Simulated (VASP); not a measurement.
A run of VASP 6.6.1 is set up as follows.

Contents of POSCAR:

```
GaN
1.0
    0.0000000000      2.2535006075      2.1971630923
    2.2535006075      0.0000000000      2.1971630923
    2.2535006075      2.2535006075      0.0000000000
Ga N
1 1
Direct
    0.0000000000      0.0000000000      0.0000000000
    0.7500000000      0.7500000000      0.7500000000
```

File INCAR.step1:

```
SYSTEM = GaN
ALGO = Normal
EDIFF = 1E-5
ENCUT = 1460
GGA = PE
GGA_COMPAT = .False.
ISMEAR = 0
LASPH = .True.
LCHARG = .False.
LREAL = .False.
LWAVE = .True.
NBANDS = 16
NELM = 120
PREC = Accurate
SIGMA = 0.05
```

INCAR.step2

```
SYSTEM = GaN
ALGO = Normal
EDIFF = 1E-6
ENCUT = 1460
GGA_COMPAT = .False.
ISIF = 2
ISMEAR = 0
ISTART = 1
LASPH = .True.
LCHARG = .True.
LELF = .True.
LMIXTAU = .True.
LREAL = .False.
LVHAR = .True.
LWAVE = .False.
METAGGA = R2SCAN
NBANDS = 16
NELM = 120
PREC = Accurate
SIGMA = 0.05
```

KPOINTS

```
k-points
0
Gamma
  10 10 10
  0 0 0
```

Potentials or basis: VASP PAW PBE potentials, release 64 (Ga_d, N_h).

Launch:

```console
$ cat potpaw_PBE.64/Ga_d/POTCAR potpaw_PBE.64/N_h/POTCAR > POTCAR
$ cp INCAR.step1 INCAR
$ mpirun -np 1 vasp_std > vasp.out
$ cp INCAR.step2 INCAR
$ mpirun -np 1 vasp_std > vasp.out
```

(1) Predict the pressure.

(2) Predict the band gap on the k mesh.

## Answers

(1) 4.9 GPa.

(2) 2.21 eV.

Caveat: the cell differs from its parent crystal (strain +0.000 along x and y, -0.025 along z); the cell stands under pressure; the PAW data sets were made with another functional, which shifts forces and pressure a little.

Timing: the r2SCAN single point behind this (2 atoms in its input) needed 9 min of wall time on one MPI rank of Intel Xeon Platinum 8259CL (Skylake/Cascade Lake). The host was shared with other jobs, which can slow a run.
